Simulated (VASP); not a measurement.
A run of VASP 6.6.1 is set up as follows.

File INCAR:

```
PREC = Accurate
ENCUT = 500
EDIFF = 1E-6
ISMEAR = 0
SIGMA = 0.1
LREAL = False
LASPH = True
NELM = 120
ALGO = Normal
ISIF = 2
LWAVE = False
LCHARG = True
GGA = PE
LELF = True
LVHAR = True
NBANDS = 26
GGA_COMPAT = False
```

KPOINTS

```
Automatic mesh
0
Gamma
  6 6 6
```

POSCAR

```
Al2GaAs3
1.0
   -2.0291834129      2.0291834129      8.5791261360
    2.0291834129     -2.0291834129      8.5791261360
    2.0291834129      2.0291834129     -8.5791261360
Al Ga As
2 1 3
Direct
    0.6667805719      0.6667805719      0.0000000000
    0.3332194281      0.3332194281      0.0000000000
    0.0000000000      0.0000000000      0.0000000000
    0.9160887326      0.4160887326      0.5000000000
    0.2500000000      0.7500000000      0.5000000000
    0.5839112674      0.0839112674      0.5000000000
```

Potentials or basis: VASP PAW PBE potentials, release 64 (Al, Ga_d, As).

Launch:

```console
$ cat potpaw_PBE.64/Al/POTCAR potpaw_PBE.64/Ga_d/POTCAR potpaw_PBE.64/As/POTCAR > POTCAR
$ mpirun -np 1 vasp_std > vasp.out
```

Estimate the pressure.

0.2 GPa.

What does it give for the band gap on the k mesh?

1.12 eV.

Forces on the atoms (eV/Å):
```
Al   0.000  0.000  0.000
Al   0.000  0.000  0.000
Ga   0.000  0.000  0.000
As   0.000  0.000 -0.002
As   0.000  0.000  0.000
As   0.000  0.000  0.002
```

A k mesh can miss the band edges.

Cost: a run of the PBE single point behind this (6 atoms in its input) took 7.3 min of wall time on one MPI rank of Intel Xeon Platinum 8259CL (Skylake/Cascade Lake). The host was shared with other jobs, which can slow a run.
